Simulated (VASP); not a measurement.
# Ga2GeO4 (P-42m) in VASP: settings compared

Aim: see how the results for Ga2GeO4 move with the level of theory and the settings. Levels: PBEsol, r2SCAN+rVV10. Tasks: single point.

Everything below comes from runs of VASP 6.6.1. Logs are shortened: lines on timing, memory, paths and dates and some standing lists are left out, and cuts for length are marked.

### Step 1. The cell of the first run

Symmetry: P-42m, No. 111, tetragonal system. The conventional cell has a = 4.366 Å, b = 4.366 Å, c = 5.202 Å, α = 90.00°, β = 90.00°, γ = 90.00°. Within 2.5 Å of Ga (site symmetry 222) lie 4 O at 1.87 Å. Within 2.9 Å of Ge (site symmetry -42m) lie 4 O at 2.17 Å. Within 2.5 Å of O (site symmetry m) lie 2 Ga at 1.87 Å and 1 Ge at 2.17 Å.

### Step 2. Single point, PBEsol

Contents of INCAR:

```
ALGO = Normal
EDIFF = 1E-6
ENCUT = 600
GGA = PS
GGA_COMPAT = False
ISIF = 2
ISMEAR = -1
LASPH = True
LCHARG = False
LREAL = False
LWAVE = False
NBANDS = 41
NELM = 120
PREC = Accurate
SIGMA = 0.03
```

Contents of KPOINTS:

```
k-points
0
Gamma
  6 6 6
```

Contents of POSCAR:

```
Ga2GeO4
1.0
    4.3660467698      0.0000000000      0.0000000000
    0.0000000000      4.3660467698      0.0000000000
    0.0000000000      0.0000000000      5.2019345059
Ga Ge O
2 1 4
Direct
    0.0000000000      0.5000000000      0.5000000000
    0.5000000000      0.0000000000      0.5000000000
    0.0000000000      0.0000000000      0.0000000000
    0.2455408820      0.2455408820      0.2979222494
    0.7544591180      0.7544591180      0.2979222494
    0.2455408820      0.7544591180      0.7020777506
    0.7544591180      0.2455408820      0.7020777506
```

Potentials or basis: VASP PAW PBE potentials, release 64 (Ga_d, Ge_d, O).

Command:

```sh
> cat potpaw_PBE.64/Ga_d/POTCAR potpaw_PBE.64/Ge_d/POTCAR potpaw_PBE.64/O/POTCAR > POTCAR
> mpirun -np 1 vasp_std > vasp.out
```

OUTCAR:

```text
EDIFF = 1E-6
   ENCUT = 600
   GGA = PS
   ISIF = 2
   ISMEAR = -1
   LASPH = True
   LREAL = False
   NELM = 120
   PREC = Accurate

 ion  position               nearest neighbor table
   1  0.000  0.500  0.500-   4 1.87   5 1.87   6 1.87   7 1.87
   2  0.500  0.000  0.500-   4 1.87   5 1.87   6 1.87   7 1.87
   3  0.000  0.000  0.000-   4 2.17   5 2.17   6 2.17   7 2.17
   4  0.246  0.246  0.298-   1 1.87   2 1.87   3 2.17
   5  0.754  0.754  0.298-   1 1.87   2 1.87   3 2.17
   6  0.246  0.754  0.702-   1 1.87   2 1.87   3 2.17
   7  0.754  0.246  0.702-   1 1.87   2 1.87   3 2.17

  LATTYP: Found a simple tetragonal cell.
 ALAT       =     4.3660467698
 C/A-ratio  =     1.1914518511

  Lattice vectors:

 A1 = (   4.3660467698,   0.0000000000,   0.0000000000)
 A2 = (   0.0000000000,   4.3660467698,   0.0000000000)
 A3 = (   0.0000000000,   0.0000000000,   5.2019345059)

Analysis of symmetry for initial positions (statically):
=====================================================================
 Subroutine PRICEL returns:
 Original cell was already a primitive cell.

 Routine SETGRP: Setting up the symmetry group for a
 simple tetragonal supercell.

 Subroutine GETGRP returns: Found  8 space group operations
 (whereof  8 operations were pure point group operations)
 out of a pool of 16 trial point group operations.

The static configuration has the point symmetry D_2d.

Analysis of symmetry for dynamics (positions and initial velocities):
=====================================================================
 Subroutine PRICEL returns:
 Original cell was already a primitive cell.

 Routine SETGRP: Setting up the symmetry group for a
 simple tetragonal supercell.

 Subroutine GETGRP returns: Found  8 space group operations
 (whereof  8 operations were pure point group operations)
 out of a pool of 16 trial point group operations.

The dynamic configuration has the point symmetry D_2d.

 Subroutine INISYM returns: Found  8 space group operations
 (whereof  8 operations are pure point group operations),
 and found     1 'primitive' translations

----------------------------------------------------------------------------------------

                                     Primitive cell

  volume of cell :      99.1612

  direct lattice vectors                    reciprocal lattice vectors
     4.366046770  0.000000000  0.000000000     0.229040148  0.000000000  0.000000000
     0.000000000  4.366046770  0.000000000     0.000000000  0.229040148  0.000000000
     0.000000000  0.000000000  5.201934506     0.000000000  0.000000000  0.192236177

  length of vectors
     4.366046770  4.366046770  5.201934506     0.229040148  0.229040148  0.192236177

  position of ions in fractional coordinates (direct lattice)
     0.000000000  0.500000000  0.500000000
     0.500000000  0.000000000  0.500000000
     0.000000000  0.000000000  0.000000000
     0.245540882  0.245540882  0.297922249
     0.754459118  0.754459118  0.297922249
     0.245540882  0.754459118  0.702077751
     0.754459118  0.245540882  0.702077751

  ion indices of the primitive-cell ions
   primitive index   ion index
                 1           1
                 2           2
                 3           3
                 4           4
                 5           5
                 6           6
                 7           7

----------------------------------------------------------------------------------------

 KPOINTS: k-points

Automatic generation of k-mesh.
 Grid dimensions read from file:
 generate k-points for:    6    6    6

 Generating k-lattice:

  Cartesian coordinates                     Fractional coordinates (reciprocal lattice)
     0.038173358  0.000000000  0.000000000     0.166666667  0.000000000  0.000000000
     0.000000000  0.038173358  0.000000000     0.000000000  0.166666667  0.000000000
     0.000000000  0.000000000  0.032039363     0.000000000  0.000000000  0.166666667

  Length of vectors
     0.038173358  0.038173358  0.032039363

  Shift w.r.t. Gamma in fractional coordinates (k-lattice)
     0.000000000  0.000000000  0.000000000

 Subroutine IBZKPT returns following result:
 ===========================================

 Found     40 irreducible k-points:

 Following reciprocal coordinates:
            Coordinates               Weight
  0.000000  0.000000  0.000000      1.000000
  0.166667  0.000000  0.000000      4.000000
  0.333333  0.000000  0.000000      4.000000
  0.500000  0.000000  0.000000      2.000000
  0.166667  0.166667  0.000000      4.000000
  0.333333  0.166667  0.000000      8.000000
[... 16 lines left out ...]
  0.333333  0.000000  0.333333      8.000000
  0.500000  0.000000  0.333333      4.000000
 [... further k-points ...]
   k-points           NKPTS =     40   k-points in BZ     NKDIM =     40   number of bands    NBANDS=     41
   number of dos      NEDOS =    301   number of ions     NIONS =      7
   total plane-waves  NPLWV =  54432
   dimension x,y,z NGX =    36 NGY =   36 NGZ =   42
   dimension x,y,z NGXF=    72 NGYF=   72 NGZF=   84
   ions per type =               2   1   4
   NGX,Y,Z   is equivalent  to a cutoff of  13.71, 13.71, 13.42 a.u.
   NGXF,Y,Z  is equivalent  to a cutoff of  27.42, 27.42, 26.85 a.u.
 SYSTEM =  unknown system
   PREC   = accura    normal or accurate (medium, high low for compatibility)
   ISTART =      0    job   : 0-new  1-cont  2-samecut
   ICHARG =      2    charge: 1-file 2-atom 10-const
   ISPIN  =      1    spin polarized calculation?
   LNONCOLLINEAR =      F non collinear calculations
   LSORBIT =      F    spin-orbit coupling
   LASPH  =      T    aspherical Exc in radial PAW
   ENCUT  =  600.0 eV  44.10 Ry    6.64 a.u.   8.72  8.72 10.39*2*pi/ulx,y,z
   NELM   =    120;   NELMIN=  2; NELMDL= -5     # of ELM steps
   EDIFF  = 0.1E-05   stopping-criterion for ELM
   LREAL  =      F    real-space projection
   EDIFFG = 0.1E-04   stopping-criterion for IOM
   NSW    =      0    number of steps for IOM
   IBRION =     -1    ionic relax: 0-MD 1-quasi-New 2-CG
   NFREE  =      0    steps in history (QN), initial steepest desc. (CG)
   ISIF   =      2    stress and relaxation
   ISYM   =      2    0-nonsym 1-usesym 2-fastsym
   POTIM  = 0.5000    time-step for ionic-motion
   TEBEG  =    0.0;   TEEND  =   0.0 temperature during run
   PSTRESS=    0.0 pullay stress
   NELECT =      64.0000    total number of electrons
   NUPDOWN=      -1.0000    fix difference up-down
   EMIN   =  10.00;   EMAX   =-10.00  energy-range for DOS
   EFERMI =   0.00;   METHOD = LEGACY
   ISMEAR =    -1;   SIGMA  =   0.03  broadening in eV -4-tet -1-fermi 0-gaus
   EFERMI_NEDOS =   21; number of points for ismear=-14 and -15
   IALGO  =     38    algorithm
   IMIX   =      4    mixing-type and parameters
     AMIX     =   0.40;   BMIX     =  1.00
     AMIX_MAG =   1.60;   BMIX_MAG =  1.00
  volume/ion in A,a.u.               =      14.17        95.60
  Fermi-wavevector in a.u.,A,eV,Ry     =   1.414776  2.673538 27.233291  2.001590
  Thomas-Fermi vector in A             =   2.536283
   LORBIT       =      0    0 simple, 1 ext, 2 COOP (PROOUT), +10 PAW based schemes
   GGA     = PS    functional components
   LHFCALC =     F    Hartree Fock is set to
   AEXX    =    0.0000 exact exchange contribution
   IVDW    =     0    specifies the selected vdW correction
   LEPSILON=     F    determine dielectric tensor
   LRPA    =     F    only Hartree local field effects (RPA)
 non-spin polarized calculation
  energy-cutoff  :      600.00
  volume of cell :       99.16
 maximum number of plane-waves:      3349
 NGX is ok and might be reduce to    36
   NGX = 17   NGY = 17   NGZ = 21

 number of electron      63.9999998 magnetization

 Free energy of the ion-electron system (eV)
  ---------------------------------------------------
  ext. energy  EPLUGINS =         0.00000000
  ---------------------------------------------------
  free energy    TOTEN  =       -42.66362288 eV

  energy without entropy =      -42.66362288  energy(sigma->0) =      -42.66362288

 E-fermi :   4.0942     XC(G=0): -10.2259

 val. band max:        3.4901421623   @ k =   0.0000   0.0000   0.5000
 cond. band min:       4.7569141552   @ k =   0.0000   0.0000   0.5000
 fundamental gap:      1.2667719929
 Fermi energy:         4.0941581978

 k-point     1 :       0.0000    0.0000    0.0000
  band No.  band energies     occupation
      1     -21.1899      2.00000
      2     -21.1847      2.00000
      3     -21.1680      2.00000
      4     -21.1680      2.00000
      5     -21.1329      2.00000
      6     -16.2877      2.00000
[... 33 lines left out ...]
     40      11.4286      0.00000
     41      11.8297      0.00000

 k-point     2 :       0.1667    0.0000    0.0000
  band No.  band energies     occupation
      1     -21.1901      2.00000
      2     -21.1844      2.00000
      3     -21.1683      2.00000
      4     -21.1681      2.00000
      5     -21.1328      2.00000
      6     -16.2176      2.00000
[... 33 lines left out ...]
     40      11.4145      0.00000
     41      12.1421      0.00000

 k-point     3 :       0.3333    0.0000    0.0000
  band No.  band energies     occupation
      1     -21.1904      2.00000
      2     -21.1838      2.00000
      3     -21.1689      2.00000
      4     -21.1681      2.00000
      5     -21.1325      2.00000
      6     -16.0305      2.00000
[... 33 lines left out ...]
     40      11.4071      0.00000
     41      12.4103      0.00000

 k-point     4 :       0.5000    0.0000    0.0000
  band No.  band energies     occupation
      1     -21.1905      2.00000
      2     -21.1835      2.00000
      3     -21.1692      2.00000
      4     -21.1682      2.00000
      5     -21.1324      2.00000
      6     -15.8539      2.00000
[... 825 lines left out ...]
     40      10.9781      0.00000
     41      12.0056      0.00000

 k-point    23 :       0.3333    0.0000    0.3333
  band No.  band energies     occupation
      1     -21.1905      2.00000
      2     -21.1838      2.00000
      3     -21.1696      2.00000
      4     -21.1682      2.00000
      5     -21.1318      2.00000
      6     -15.9432      2.00000
[... 33 lines left out ...]
     40      11.4992      0.00000
     41      11.9779      0.00000

 k-point    24 :       0.5000    0.0000    0.3333
  band No.  band energies     occupation
      1     -21.1906      2.00000
      2     -21.1835      2.00000
      3     -21.1701      2.00000
      4     -21.1682      2.00000
      5     -21.1317      2.00000
      6     -15.7687      2.00000
[... 33 lines left out ...]
     40      11.4000      0.00000
     41      12.0426      0.00000

 [... further k-points ...]

------------------------ aborting loop because EDIFF is reached ----------------------------------------

  FORCE on cell =-STRESS in cart. coord.  units (eV):
  Direction    XX          YY          ZZ          XY          YZ          ZX
  --------------------------------------------------------------------------------------
  -------------------------------------------------------------------------------------
  Total       -0.0026183     -0.0026183     -0.0101418      0.0000000     -0.0000000      0.0000000
  in kB       -0.0423039     -0.0423039     -0.1638643      0.0000000     -0.0000000      0.0000000
  external PRESSURE =      -0.0828241 kB  Pullay stress =       0.0000000 kB

 VOLUME and BASIS-vectors are now :
 -----------------------------------------------------------------------------
  energy-cutoff  :      600.00
  volume of cell :       99.16
      direct lattice vectors                 reciprocal lattice vectors
     4.366046770  0.000000000  0.000000000     0.229040148  0.000000000  0.000000000
     0.000000000  4.366046770  0.000000000     0.000000000  0.229040148  0.000000000
     0.000000000  0.000000000  5.201934506     0.000000000  0.000000000  0.192236177

 POSITION                                       TOTAL-FORCE (eV/Angst)
 -----------------------------------------------------------------------------------
      0.00000      2.18302      2.60097        -0.000000      0.000000     -0.000000
      2.18302      0.00000      2.60097        -0.000000      0.000000     -0.000000
      0.00000      0.00000      0.00000        -0.000000      0.000000     -0.000000
      1.07204      1.07204      1.54977         0.000961      0.000961     -0.010269
      3.29400      3.29400      1.54977        -0.000961     -0.000961     -0.010269
      1.07204      3.29400      3.65216         0.000961     -0.000961      0.010269
      3.29400      1.07204      3.65216        -0.000961      0.000961      0.010269
 -----------------------------------------------------------------------------------
    total drift:                                0.000000      0.000000      0.000000

  FREE ENERGIE OF THE ION-ELECTRON SYSTEM (eV)
  ---------------------------------------------------
  free  energy   TOTEN  =       -42.6636228803 eV

  energy  without entropy=      -42.6636228803  energy(sigma->0) =      -42.66362288
```

Wall time 2.2 min (1 thread of Oxide Virtual Turin-like, shared host); peak memory 0.3 GiB.

Results:

* Free energy: -42.6636 eV
* Pressure: 0.0 GPa
* Largest force: 0.010 eV/Å
* Band gap on the k mesh: 1.27 eV

Forces on the atoms (eV/Å):
```
Ga   0.000  0.000  0.000
Ga   0.000  0.000  0.000
Ge   0.000  0.000  0.000
O    0.001  0.001 -0.010
O   -0.001 -0.001 -0.010
O    0.001 -0.001  0.010
O   -0.001  0.001  0.010
```

Caveat: the PAW data sets were made with another functional, which shifts forces and pressure a little. A k mesh can miss the band edges.

### Step 3. Single point, r2SCAN+rVV10

This run uses another cell than the first one, of 14.06 Å³/atom.

Contents of POSCAR:

```
Ga2GeO4
1.0
    4.3422469432      0.0000000000      0.0000000000
    0.0000000000      4.3422469432      0.0000000000
    0.0000000000      0.0000000000      5.2194122659
Ga Ge O
2 1 4
Direct
    0.0000000000      0.5000000000      0.5000000000
    0.5000000000      0.0000000000      0.5000000000
    0.0000000000      0.0000000000      0.0000000000
    0.2458454947      0.2458454947      0.2998494925
    0.7541545053      0.7541545053      0.2998494925
    0.2458454947      0.7541545053      0.7001505075
    0.7541545053      0.2458454947      0.7001505075
```

Contents of INCAR.step1:

```
ALGO = Normal
EDIFF = 1E-5
ENCUT = 660
GGA = PE
GGA_COMPAT = F
ISMEAR = -1
LASPH = T
LCHARG = F
LREAL = F
LWAVE = T
NBANDS = 41
NELM = 120
PREC = Accurate
SIGMA = 0.03
```

Contents of INCAR.step2:

```
ALGO = Normal
BPARAM = 11.95
CPARAM = 0.0093
EDIFF = 1E-6
ENCUT = 660
GGA_COMPAT = F
ISIF = 2
ISMEAR = -1
ISTART = 1
IVDW_NL = 2
LASPH = T
LCHARG = F
LMIXTAU = T
LREAL = F
LUSE_VDW = T
LWAVE = F
METAGGA = R2SCAN
NBANDS = 41
NELM = 120
PREC = Accurate
SIGMA = 0.03
```

Contents of KPOINTS:

```
k-points
0
Gamma
  6 6 4
```

Potentials or basis: VASP PAW PBE potentials, release 64 (Ga_d, Ge_d, O).

Command:

```sh
> cat potpaw_PBE.64/Ga_d/POTCAR potpaw_PBE.64/Ge_d/POTCAR potpaw_PBE.64/O/POTCAR > POTCAR
> cp INCAR.step1 INCAR
> mpirun -np 1 vasp_std > vasp.out
> cp INCAR.step2 INCAR
> mpirun -np 1 vasp_std > vasp.out
```

Wall time 8.3 min (1 thread of Oxide Virtual Turin-like, shared host); peak memory 0.55 GiB.

The run converged. Its results:

```
Free energy            : -69.2877 eV
Pressure               : 0.8 GPa
Largest force          : 0.142 eV/Å
Band gap on the k mesh : 1.68 eV
```

Forces in eV/Å, atoms in the order of the input:
```
Ga   0.000  0.000  0.000
Ga   0.000  0.000  0.000
Ge   0.000  0.000  0.000
O   -0.007 -0.007 -0.142
O    0.007  0.007 -0.142
O   -0.007  0.007  0.142
O    0.007 -0.007  0.142
```

Stress tensor (GPa, compression positive):
```
0.93 0.00 0.00
0.00 0.93 0.00
0.00 0.00 0.62
```

Levels at points of the mesh, in eV from the valence-band top:
```tsv
k point	band 30	band 31	band 32	band 33	band 34	band 35
(0.00, 0.00, 0.00)	-2.47	-2.36	-2.36	2.46	2.46	3.57
(0.50, 0.00, 0.00)	-2.96	-2.60	-0.47	1.92	3.86	5.44
(0.50, 0.50, 0.00)	-2.33	-2.33	-0.04	3.11	3.11	5.34
(0.00, 0.00, 0.50)	-2.46	-2.46	0.00	1.68	3.90	3.90
(0.50, 0.00, 0.50)	-2.85	-2.58	-0.61	3.03	3.61	4.28
(0.50, 0.50, 0.50)	-2.32	-2.32	-1.75	2.22	2.22	5.86
```

Caveat: the PAW data sets were made with another functional, which shifts forces and pressure a little. A k mesh can miss the band edges.

(Continued in part 2 of 2.)
